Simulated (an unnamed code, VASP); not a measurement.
# C in VASP and in the unnamed code

The input INCAR:

```
PREC = Accurate
ENCUT = 600
EDIFF = 1E-6
ISMEAR = 0
SIGMA = 0.1
LREAL = F
LASPH = T
NELM = 120
ALGO = Normal
ISIF = 2
LWAVE = F
LCHARG = F
GGA = CA
NBANDS = 11
GGA_COMPAT = F
```

The input KPOINTS:

```
Automatic mesh
0
Gamma
  8 8 8
```

POSCAR

```
C
1.0
    0.0000000000      1.7835000000      1.7835000000
    1.7835000000      0.0000000000      1.7835000000
    1.7835000000      1.7835000000      0.0000000000
C
2
Direct
    0.0000000000      0.0000000000      0.0000000000
    0.2500000000      0.2500000000      0.2500000000
```

Input for the unnamed code:

```yaml
crystal:
  lattice:
    - [0.0, 1.7835, 1.7835]
    - [1.7835, 0.0, 1.7835]
    - [1.7835, 1.7835, 0.0]
  atoms:
    - { symbol: C, position: [0.0, 0.0, 0.0] }
    - { symbol: C, position: [0.25, 0.25, 0.25] }
basis:
  ecutwfc: 420
kpoints:
  mp_grid: { grid: [8, 8, 8] }
hamiltonian:
  xc: lda
  pseudopotentials: { kind: paw, paw: { folder: soft_1 } }
scf:
  occupations: { method: gaussian, width: 0.1 }
output:
  forces: true
  stress: true
  eigenvalues: true
```

Alike in both runs: task single point; functional LDA; k mesh 8 × 8 × 8; occupations gaussian, width 0.1 eV; no spin polarisation.

```csv
,VASP,unnamed code
version,VASP 6.6.1,unnamed code
potentials or method,"VASP PAW LDA potentials, release 64 (C), cutoff 600 eV","scalar-relativistic, plane waves, PAW"
valence electrons in the cell,8,8
```

|  | VASP | unnamed code | unnamed code less VASP |
| --- | --- | --- | --- |
| gap on the k mesh at the Fermi level (eV) | 4.10 | 4.11 | +0.007 |
| least direct gap on the mesh (eV) | 5.54 | 5.54 | -0.004 |
| pressure (GPa) | -12.5 | -13.3 | -0.82 |

LDA's correlation is that of Perdew and Zunger in VASP and of Perdew and Wang (1992) in the unnamed code.

How long it took:

- unnamed code: 0.45 s of wall time on 2 threads of an Intel Xeon Platinum 8488C (Sapphire Rapids), started by `dft run input.yaml --threads 2 --pin off --max-ram 5120MiB --backend cpu --events-out ev --progress --plain --runs-dir out`.

Each run was timed once on a shared host, so it is rough. A run may also have computed things that aren't shown. The unnamed code was a development build.
